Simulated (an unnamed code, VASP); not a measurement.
**Two plane-wave programs on ZnCdSe4S2**

```
Zn Cd Se S
1.0
     3.73320   -5.13123    0.00000
     3.73320    5.13123    0.00000
     0.00000    0.00000    5.19870
Zn Cd Se S
1 1 4 2
Cartesian
  0.0000 0.0000 2.5994
  3.7332 0.0000 2.5994
  3.7332 -2.6923 2.5994
  3.7332 2.6923 2.5994
  3.7332 2.6229 0.0000
  3.7332 -2.6229 0.0000
  3.7332 0.0000 0.0000
  0.0000 0.0000 0.0000
```

Alike in both runs: functional PBE; k mesh 6 × 6 × 6; occupations gaussian, width 0.1 eV; no spin polarisation.

The unnamed code relaxed the structure, and its values are those at the end. VASP's run is a single point on that final structure, the one shown.

|  | VASP | unnamed code |
| --- | --- | --- |
| version | VASP 6.6.1 | unnamed code |
| potentials or method | VASP PAW PBE potentials, release 64 (Zn, Cd, Se, S) | scalar-relativistic, plane waves, PAW |
| plane-wave cutoff (eV) | 500 | 420 |
| valence electrons in the cell | 60 | 108 |

```tsv
	VASP	unnamed code	unnamed code less VASP
gap on the k mesh at the Fermi level (eV)	none	none	-
pressure (GPa)	0.1	0.0	-0.12
```

A gap of «none» marks a metal or a gap that the smearing closes. With one functional, cell and mesh, what is left measures potentials, basis and numerics. VASP's potentials hold 60 valence electrons a cell and the unnamed code's 108, so a difference there can come from the potentials and not from the codes.

Time and hardware:

- unnamed code: 16 min of wall time on 1 thread of an Arm Neoverse N1, started by `dft run input.yaml --threads 1 --pin off --max-ram 2560MiB --backend cpu --events-out ev --progress --plain --runs-dir out`.

Each run was timed once on a shared host, so it is rough. The unnamed code's time covers its whole relaxation, of 9 steps. The unnamed code was a development build. These times show the scale of the cost.
